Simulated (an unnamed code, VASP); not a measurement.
Ni: VASP beside the unnamed code

Contents of INCAR:

```
SYSTEM = Ni
  PREC = Accurate
  ENCUT = 520
  EDIFF = 1E-6
  ISMEAR = -1
  SIGMA = 0.05
  LREAL = .False.
  LASPH = .True.
  NELM = 150
  ALGO = Normal
  ISIF = 2
  LWAVE = .False.
  LCHARG = .False.
  ISPIN = 2
  MAGMOM = 0.607
  LORBIT = 11
  LMAXMIX = 4
  NBANDS = 15
```

KPOINTS

```
Automatic mesh
0
Gamma
  26 26 26
  0 0 0
```

POSCAR

```
Ni
1.0
    0.0000000000      1.6410273702      1.6410273702
    1.6410273702      0.0000000000      1.6410273702
    1.6410273702      1.6410273702      0.0000000000
Ni
1
Direct
    0.0000000000      0.0000000000      0.0000000000
```

Input for the unnamed code:

```yaml
crystal:
  lattice:
    - [0.0, 1.6410273702, 1.6410273702]
    - [1.6410273702, 0.0, 1.6410273702]
    - [1.6410273702, 1.6410273702, 0.0]
  atoms:
    - { symbol: Ni, position: [0.0, 0.0, 0.0], spin: 0.607 }
hamiltonian:
  xc: lda
  pseudopotentials:
    kind: paw
    paw:
      Ni: "pseudopotentials/Ni.paw"
basis:
  ecutwfc: 420
  fft_grid_basis: typed
kpoints:
  mp_grid: { grid: [26, 26, 26], shift: [0, 0, 0] }
magnetization:
  spin_polarized: true
scf:
  occupations: { method: fermi_dirac, width: 0.05 }
output:
  stress: true
```

Alike in both runs: task single point; functional LDA; k mesh 26 × 26 × 26; occupations fermi-dirac, width 0.05 eV; collinear spin.

|  | VASP | unnamed code |
| --- | --- | --- |
| version | VASP 6.6.1 | unnamed code |
| potentials or method | VASP PAW LDA potentials, release 64 (Ni) | plane waves (420 eV) with PAW, scalar-relativistic |
| plane-wave cutoff (eV) | 520 | 420 |
| valence electrons in the cell | 10 | 18 |

```tsv
	VASP	unnamed code	unnamed code less VASP
net moment per atom (μB)	0.55	0.56	+0.009
size of the moment on the site where the two differ most (μB)	0.54	0.58	+0.038
```

The unnamed code warns that its potentials were made for another functional, while VASP's fit it. LDA's correlation is that of Perdew and Zunger in VASP and of Perdew and Wang (1992) in the unnamed code. Site moments also hang on the region over which each program counts them. VASP's potentials hold 10 valence electrons a cell and the unnamed code's 18, so a difference there can come from the potentials and not from the codes.
